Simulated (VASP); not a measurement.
Set up this calculation in VASP 6.6.1, as the native input.

| Quantity | Value |
| --- | --- |
| Task | single point |
| Functional | PBE |
| Potentials or basis | VASP PAW PBE potentials, release 64 (Hf_pv, C) |
| Cutoff | 520 eV |
| k mesh | 2 × 2 × 2, shifted |
| Occupations | fermi-dirac, width 0.05 eV |
| Spin | no spin polarisation |
| Dipole correction | no |
| Further INCAR settings | LREAL = Auto; ALGO = Normal; EDIFF = 1e-06; NBANDS = 70; ISYM = -1 |

The structure of HfC lies in POSCAR:

```
HfC
1.0
   -4.6654486185      4.6654486185      0.0000000000
   -4.6654486185      0.0000000000      4.6654486185
    0.0000000000      4.6654486185      4.6654486185
Hf C
8 8
Direct
    0.7563834239      0.7433891751      0.7441533031
    0.2445933057      0.7554697926      0.7579966664
    0.7345411514      0.2475622592      0.7586224369
    0.7507765676      0.7475430093      0.2566693148
    0.2487071651      0.2655803549      0.7390499354
    0.2681281271      0.7504339424      0.2430396501
    0.7625826134      0.2362685971      0.2429989252
    0.2352588336      0.2543498165      0.2566396284
   -0.0013722153      0.0059374783     -0.0065427792
    0.4948639860      0.0061733613     -0.0080987924
   -0.0000326871      0.4982655882      0.0015658730
   -0.0011677334     -0.0072306015      0.5070982865
    0.5037055795      0.4804816607      0.0258265624
    0.4892846726     -0.0076756820      0.4989364776
   -0.0076069855      0.5157879117      0.4986137862
    0.5078940299      0.4993906675      0.4949342901
```

This cell differs from its parent crystal: dynamics (nve) at 450 K, volume x 1.01, from the last frame before.

One way to write it, as run:

INCAR

```
PREC = Accurate ; ENCUT = 520
EDIFF = 1E-6 ; ISMEAR = -1
SIGMA = 0.05 ; LREAL = Auto
LASPH = T ; NELM = 120
ALGO = Normal ; ISIF = 2
LWAVE = F ; LCHARG = F
GGA = PE ; NBANDS = 70
GGA_COMPAT = F ; ISYM = -1
```

KPOINTS

```
explicit points
4
Reciprocal
  0.25000000   0.25000000   0.25000000 2
  0.25000000   0.25000000   0.75000000 2
  0.25000000   0.75000000   0.25000000 2
  0.25000000   0.75000000   0.75000000 2
```

Potentials or basis: VASP PAW PBE potentials, release 64 (Hf_pv, C).

Run with:

```bash
$ cat potpaw_PBE.64/Hf_pv/POTCAR potpaw_PBE.64/C/POTCAR > POTCAR
$ mpirun -np 1 vasp_std > vasp.out
```

Results of the run:

| Quantity | Value |
| --- | --- |
| Pressure | -1.2 GPa |
| Largest force | 1.929 eV/Å |
| Band gap on the k mesh | 0.52 eV |

Caveat: the atoms stand as in a frame of molecular dynamics; spin-orbit coupling is left out, which moves the levels of the heavy elements; a shifted mesh leaves out Γ, where band edges can lie; forces of over 1 eV/Å act on the atoms, so gaps and moduli don't describe the material at rest.

Wall time 3.2 min on 1 thread of AMD EPYC 7R43 64-Core Processor (Zen 3), on a shared host, peak memory 0.32 GiB.
